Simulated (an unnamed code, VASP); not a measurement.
**C in VASP and in the unnamed code**

File INCAR:

```
PREC     = Accurate       # precision mode
ENCUT    = 520            # plane-wave cutoff, eV
EDIFF    = 1E-6           # SCF threshold, eV
ISMEAR   = -1             # smearing method
SIGMA    = 0.03           # smearing width, eV
LREAL    = F              # projectors in reciprocal space
LASPH    = T              # aspherical terms in the spheres
NELM     = 100            # most SCF steps
ALGO     = Normal         # electronic algorithm
ISIF     = 2              # what is computed and relaxed
LWAVE    = F              # write WAVECAR
LCHARG   = F              # write CHGCAR
GGA      = PS             # functional
NBANDS   = 11             # bands
```

Contents of KPOINTS:

```
Automatic mesh
0
Gamma
  17 17 17
```

Contents of POSCAR:

```
C
1.0
    1.2029575502      0.6945278654      3.2786853240
   -1.2029575502      0.6945278654      3.2786853240
    0.0000000000     -1.3890557308      3.2786853240
C
2
Direct
    0.1640000000      0.1640000000      0.1640000000
    0.8360000000      0.8360000000      0.8360000000
```

Input for the unnamed code:

```yaml
crystal:
  lattice:
    - [1.2029575502, 0.6945278654, 3.278685324]
    - [-1.2029575502, 0.6945278654, 3.278685324]
    - [0.0, -1.3890557308, 3.278685324]
  atoms:
    - { symbol: C, position: [0.164, 0.164, 0.164] }
    - { symbol: C, position: [0.836, 0.836, 0.836] }
kpoints:
  mp_grid: { grid: [17, 17, 17] }
  band_path:
    path:
      - [0.0, 0.0, 0.0]
      - [0.5, 0.5, 0.5]
      - [0.8034183602, 0.1965816398, 0.5]
      - [0.5, -0.1965816398, 0.1965816398]
      - [0.5, 0.0, 0.0]
      - [0.0, 0.0, 0.0]
      - [0.3482908199, -0.3482908199, 0.0]
      - [0.6517091801, 0.0, 0.3482908199]
      - [0.5, 0.0, 0.5]
    npoints: 5
scf:
  occupations: { method: fermi_dirac, width: 0.03 }
hamiltonian:
  xc: pbesol
  pseudopotentials: { kind: all_electron, lapw: { basis_error: 0.0005 } }
output:
  forces: true
  stress: true
  eigenvalues: true
```

Change from the starting cell: volume scaled by 0.94.

Alike in both runs: task single point; functional PBEsol; k mesh 17 × 17 × 17; occupations fermi-dirac, width 0.03 eV; no spin polarisation.

```csv
,VASP,unnamed code
version,VASP 6.6.1,unnamed code
potentials or method,"VASP PAW PBE potentials, release 64 (C), cutoff 520 eV","all-electron LAPW, scalar-relativistic"
```

|  | VASP | unnamed code | unnamed code less VASP |
| --- | --- | --- | --- |
| pressure (GPa) | 21.6 | 20.8 | -0.81 |
| traceless stress, the component that is largest in VASP (GPa) | -20.13 | -19.22 | +0.912 |
| rms of the force components (eV/Å) | 0.480 | 0.483 | +0.0029 |

VASP's potentials were made for PBE, not for PBEsol. Atom by atom the forces differ by 0.003 eV/Å (rms over components). The unnamed code ran all-electron here, and VASP with PAW potentials.

Time and hardware:

|  | VASP | unnamed code |
| --- | --- | --- |
| wall time | not given | 25 s |
| run on | 1 core | 1 thread |
| processor | AMD EPYC 7R13 (Zen 3) | Intel Xeon 6975P-C (Granite Rapids) |
| launch command | `mpirun -np 1 vasp_std > vasp.out` | `dft run input.yaml --threads 1 --pin off --max-ram 3072MiB --backend cpu --events-out ev --progress --plain --runs-dir out` |

Each run was timed once on a host shared with other jobs, which can slow it. A run may also have computed things that aren't shown. The unnamed code was a development build.
